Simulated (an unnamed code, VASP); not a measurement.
**Two plane-wave programs on ZnB4**

File INCAR:

```
  PREC = Accurate
  ENCUT = 500
  EDIFF = 1E-7
  ISMEAR = 0
  SIGMA = 0.1
  LREAL = F
  LASPH = T
  NELM = 120
  ALGO = Normal
  ISIF = 3
  LWAVE = F
  LCHARG = F
  GGA = PE
  IBRION = 2
  NSW = 100
  EDIFFG = -0.01
  GGA_COMPAT = F
  NELMIN = 4
```

The input KPOINTS:

```
Automatic mesh
0
Gamma
  12 12 12
```

The input POSCAR:

```
ZnB4
1.0
   -2.2861162750      2.2861162750      2.2861162750
    2.2861162750     -2.2861162750      2.2861162750
    2.2861162750      2.2861162750     -2.2861162750
Zn B
1 4
Direct
    0.0000000000      0.0000000000      0.0000000000
    0.5000000000      0.5000000000      0.5000000000
    0.0000000000      0.0000000000      0.5000000000
    0.0000000000      0.5000000000      0.0000000000
    0.5000000000      0.0000000000      0.0000000000
```

Input for the unnamed code:

```yaml
crystal:
  lattice:
    - [-2.286116275, 2.286116275, 2.286116275]
    - [2.286116275, -2.286116275, 2.286116275]
    - [2.286116275, 2.286116275, -2.286116275]
  atoms:
    - { symbol: Zn, position: [0.0, 0.0, 0.0] }
    - { symbol: B, position: [0.5, 0.5, 0.5] }
    - { symbol: B, position: [0.0, 0.0, 0.5] }
    - { symbol: B, position: [0.0, 0.5, 0.0] }
    - { symbol: B, position: [0.5, 0.0, 0.0] }
basis:
  ecutwfc: 420
kpoints:
  mp_grid: { grid: [12, 12, 12] }
hamiltonian:
  xc: pbe
scf:
  occupations: { method: gaussian, width: 0.1 }
output:
  forces: true
  stress: true
  eigenvalues: true
relax:
  adjacent_minimum: "off"
  f_tol: 0.01
  max_steps: 80
  cell: { stress_tol: 0.05 }
```

Alike in both runs: task relaxation of cell and atoms; functional PBE; k mesh 12 × 12 × 12; occupations gaussian, width 0.1 eV; no spin polarisation.

```csv
,VASP,unnamed code
version,VASP 6.6.1,unnamed code
potentials or method,"VASP PAW PBE potentials, release 64 (Zn, B)","scalar-relativistic, plane waves, PAW"
plane-wave cutoff (eV),500,420
valence electrons in the cell,24,24
```

```csv
,VASP,unnamed code,unnamed code less VASP
"gap on the k mesh at the Fermi level, each at its own relaxed structure (eV)",none,none,-
relaxed volume (Å³/atom),9.56,9.53,-0.031
relaxed length of the cell vector where the two differ most in proportion (Å),3.960,3.955,-0.0043
```

A gap of «none» marks a metal or a gap that the smearing closes.

Noted on VASP's run: the relaxation stopped at its first step, so nothing moved.

Cost of the runs:

|  | unnamed code | VASP |
| --- | --- | --- |
| wall time | 12 s | not given |
| run on | 1 thread | 1 core |
| processor | Arm Neoverse V2 | Intel Xeon 8481C |
| launch command | `dft run input.yaml --threads 1 --pin off --max-ram 2560MiB --backend cpu --events-out ev --progress --plain --runs-dir out` | `mpirun -np 1 vasp_std > vasp.out` |

Each run was timed once on a host shared with other jobs, which can slow it. The unnamed code's time covers its whole relaxation, of 4 steps. The unnamed code was a development build. These times show the scale of the cost.
